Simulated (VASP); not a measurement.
Wanted: the native input for a VASP 6.6.1 run.

- Task: G0W0 quasiparticle levels
- Functional: LDA
- Potentials or basis: VASP PAW LDA potentials, release 64 (Mg_GW, O_GW)
- Cutoff: 500 eV
- k mesh: 4 × 4 × 4
- Occupations: gaussian, width 0.01 eV
- Spin: no spin polarisation
- Dipole correction: no
- GW scheme: G0W0
- GW iterations: 1
- Cutoff of the response function: 100
- Frequency points: 48
- Empty bands: 30
- Further INCAR settings: ALGO = EVGW0; EDIFF = 1e-08; NBANDS = 34

Crystal: MgO (Periclase).

```
Mg O
1.0
     0.00000    2.10217    2.10217
     2.10217    0.00000    2.10217
     2.10217    2.10217    0.00000
Mg O
1 1
Direct
  0.00000 0.00000 0.00000
  0.50000 0.50000 0.50000
```

One way to write it, as run:

POSCAR

```
MgO
1.0
    0.0000000000      2.1021680256      2.1021680256
    2.1021680256      0.0000000000      2.1021680256
    2.1021680256      2.1021680256      0.0000000000
Mg O
1 1
Direct
    0.0000000000      0.0000000000      0.0000000000
    0.5000000000      0.5000000000      0.5000000000
```

INCAR.step1

```
PREC = Accurate
ENCUT = 500
EDIFF = 1E-8
ISMEAR = 0
SIGMA = 0.01
LREAL = False
LASPH = True
NELM = 100
ALGO = Normal
LWAVE = True
LCHARG = False
GGA = CA
```

INCAR.step2

```
PREC = Accurate
ENCUT = 500
EDIFF = 1E-8
ISMEAR = 0
SIGMA = 0.01
LREAL = False
LASPH = True
NELM = 1
ALGO = Exact
LWAVE = True
LCHARG = False
GGA = CA
NBANDS = 34
LOPTICS = True
ISTART = 1
```

INCAR.step3

```
PREC = Accurate
ENCUT = 500
EDIFF = 1E-8
ISMEAR = 0
SIGMA = 0.01
LREAL = False
LASPH = True
ALGO = EVGW0
LWAVE = False
LCHARG = False
GGA = CA
NELMGW = 1
NBANDS = 34
ENCUTGW = 100.0
NOMEGA = 48
PRECFOCK = Fast
ISTART = 1
NBANDSGW = 12
```

KPOINTS

```
regular mesh
0
Gamma
  4 4 4
```

Potentials or basis: VASP PAW LDA potentials, release 64 (Mg_GW, O_GW).

The run is started by

```bash
$ cat potpaw_LDA.64/Mg_GW/POTCAR potpaw_LDA.64/O_GW/POTCAR > POTCAR
$ cp INCAR.step1 INCAR
$ mpirun -np 1 vasp_std > vasp.out
$ cp INCAR.step2 INCAR
$ mpirun -np 1 vasp_std > vasp.out
$ cp INCAR.step3 INCAR
$ mpirun -np 1 vasp_std > vasp.out
```

Results of the run:

```yaml
Band_gap_on_the_k_mesh_mean-field_level: 4.70 eV, direct
Quasiparticle_gap: 7.17 eV
Least_direct_quasiparticle_gap: 7.17 eV
```

Caveat: the k points lie up to 0.65 Å⁻¹ apart; bands, screening cutoff and mesh are small and nothing is extrapolated, so the quasiparticle values aren't converged.

It took 47 s on 1 thread of AMD EPYC 7R13, on a shared host, peak memory 0.13 GiB.
